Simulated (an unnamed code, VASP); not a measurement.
Two plane-wave programs on Ir

The input INCAR:

```
PREC = Accurate
ENCUT = 520
EDIFF = 1E-7
ISMEAR = 0
SIGMA = 0.1
LREAL = F
LASPH = T
NELM = 60
ALGO = Normal
ISIF = 2
LWAVE = F
LCHARG = T
GGA = PE
LELF = T
LVHAR = T
NBANDS = 26
```

KPOINTS

```
regular mesh
0
Gamma
  6 6 2
```

POSCAR

```
Ir
1.0
    2.6877098022      0.0000000000      0.0000000000
   -1.3438549011      2.3276249667      0.0000000000
    0.0000000000      0.0000000000      8.7303467939
Ir
4
Direct
    0.0000000000      0.0000000000      0.0000000000
    0.3333333333      0.6666666667      0.2500000000
    0.0000000000      0.0000000000      0.5000000000
    0.6666666667      0.3333333333      0.7500000000
```

Input for the unnamed code:

```yaml
crystal:
  lattice:
    - [2.6877098022, 0.0, 0.0]
    - [-1.3438549011, 2.3276249667, 0.0]
    - [0.0, 0.0, 8.7303467939]
  atoms:
    - { symbol: Ir, position: [0.0, 0.0, 0.0] }
    - { symbol: Ir, position: [0.3333333333, 0.6666666667, 0.25] }
    - { symbol: Ir, position: [0.0, 0.0, 0.5] }
    - { symbol: Ir, position: [0.6666666667, 0.3333333333, 0.75] }
basis:
  ecutwfc: 420
kpoints:
  mp_grid: { grid: [6, 6, 2] }
hamiltonian:
  xc: pbe
scf:
  occupations: { method: gaussian, width: 0.1 }
output:
  forces: true
  stress: true
  eigenvalues: true
```

Alike in both runs: task single point; functional PBE; k mesh 6 × 6 × 2; occupations gaussian, width 0.1 eV; no spin polarisation.

```csv
,VASP,unnamed code
version,VASP 6.6.1,unnamed code
potentials or method,"VASP PAW PBE potentials, release 64 (Ir)","scalar-relativistic, plane waves, PAW"
plane-wave cutoff (eV),520,420
valence electrons in the cell,36,68
```

|  | VASP | unnamed code | unnamed code less VASP |
| --- | --- | --- | --- |
| gap on the k mesh at the Fermi level (eV) | none | none | - |
| pressure (GPa) | 26.8 | 26.0 | -0.82 |
| traceless stress, the component that is largest in VASP (GPa) | -4.71 | -4.84 | -0.128 |

A gap of «none» marks a metal or a gap that the smearing closes. VASP's potentials hold 36 valence electrons a cell and the unnamed code's 68, so a difference there can come from the potentials and not from the codes.

The k mesh is coarse, so the values compare programs but aren't converged. Spin-orbit coupling is off throughout.

Run times:

- unnamed code: 1.2 s of wall time on 1 thread of an Arm Neoverse V2, started by `dft run input.yaml --threads 1 --pin off --max-ram 2560MiB --backend cpu --events-out ev --progress --plain --runs-dir out`.

Each run was timed once on a shared host, so it is rough. A time includes anything else that the run computed. The unnamed code was a development build. These times show the scale of the cost.
